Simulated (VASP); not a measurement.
Runs of VASP 6.6.1 on CaSnF4. The structure is that of space group P4/mmm (No. 123), or close to it. The cells are those of the table. 

```csv
cell,gap on the mesh (eV),pressure (GPa),largest force (eV/Å)
"a = 3.961, b = 3.961, c = 5.908 Å, 6 atoms",(c),-7.3,0.01
"a = 4.050, b = 4.050, c = 5.651 Å, 6 atoms",(b),-7.1,0.07
"a = 4.005, b = 4.005, c = 5.780 Å, 6 atoms",(a),-7.2,0.03
"a = 3.919, b = 3.919, c = 6.035 Å, 6 atoms",3.41,-7.5,0.02
"a = 4.098, b = 4.098, c = 5.521 Å, 6 atoms",3.29,-7.1,0.13
```

Alike in all rows: task single point; level LDA; potentials or basis VASP PAW LDA potentials, release 64 (Ca_sv, Sn_d, F); no spin polarisation; k mesh 4 × 4 × 3; cutoff (eV) 600; smearing gaussian 0.01 eV.

Problem. Fill in the values left out.

Solution. (a) 3.60; (b) 3.48; (c) 3.51.

Caveats: spin-orbit coupling is left out, which moves the levels of the heavy elements; the cell stands under tension (at least some runs); the stress differs along the axes, from -11 to -5 GPa (at least some runs); the stress differs along the axes, from -9 to -4 GPa (at least some runs).

A k mesh can miss the band edges, and the runs leave out spin-orbit coupling on Sn.

Cost: 5 timed runs behind this (LDA single point; inputs of 6 atoms) took 22 to 35 s of wall time each (median 32 s), on one MPI rank of Intel Xeon (Emerald Rapids) or Intel Xeon 8481C. Launch command: `mpirun -np 1 vasp_std > vasp.out`. The hosts were shared with other jobs.
